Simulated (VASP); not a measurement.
A run of VASP 6.6.1 is set up as follows.

INCAR

```
PREC     = Accurate       # precision mode
ENCUT    = 600            # plane-wave cutoff, eV
EDIFF    = 1E-7           # SCF threshold, eV
ISMEAR   = -1             # smearing method
SIGMA    = 0.08           # smearing width, eV
LREAL    = F              # projectors in reciprocal space
LASPH    = T              # aspherical terms in the spheres
NELM     = 60             # most SCF steps
ALGO     = Normal         # electronic algorithm
ISIF     = 3              # what is computed and relaxed
LWAVE    = F              # write WAVECAR
LCHARG   = F              # write CHGCAR
GGA      = PS             # functional
IBRION   = 2              # ionic algorithm
NSW      = 32             # ionic steps
EDIFFG   = -0.005         # ionic threshold
PSTRESS  = 40.0
```

The input KPOINTS:

```
Automatic mesh
0
Gamma
  13 13 12
```

The input POSCAR:

```
La
1.0
    3.2856880742      0.0000000000      0.0000000000
   -1.6428440371      2.8454893412      0.0000000000
    0.0000000000      0.0000000000      3.2101033661
La
1
Direct
    0.0000000000      0.0000000000      0.0000000000
```

Potentials or basis: VASP PAW PBE potentials, release 64 (La).

Run with:

```console
$ cat potpaw_PBE.64/La/POTCAR > POTCAR
$ mpirun -np 1 vasp_std > vasp.out
```

Question: Estimate the relaxed cell.

Answer: a = 3.290 Å, b = 3.290 Å, c = 3.215 Å, α = 90.00°, β = 90.00°, γ = 120.00°.

Question: Estimate the relaxed volume.

Answer: 30.14 Å³/atom.

Question: Estimate the space group after relaxing (to 0.1 Å).

Answer: P6/mmm (No. 191).

Final structure:
```
La
1.0
     3.29017    0.00000    0.00000
    -1.64509    2.84937    0.00000
     0.00000    0.00000    3.21547
La
1
Direct
  0.00000 0.00000 0.00000
```

Caveat: the cell is relaxed towards a set pressure, so the run minimises the enthalpy, not the energy; the PAW data sets were made with another functional, which shifts forces and pressure a little.

Timing: the PBEsol cell relaxation behind this needed 1.8 min on one MPI rank of Intel Xeon 8481C. The host was shared, so the time is rough.
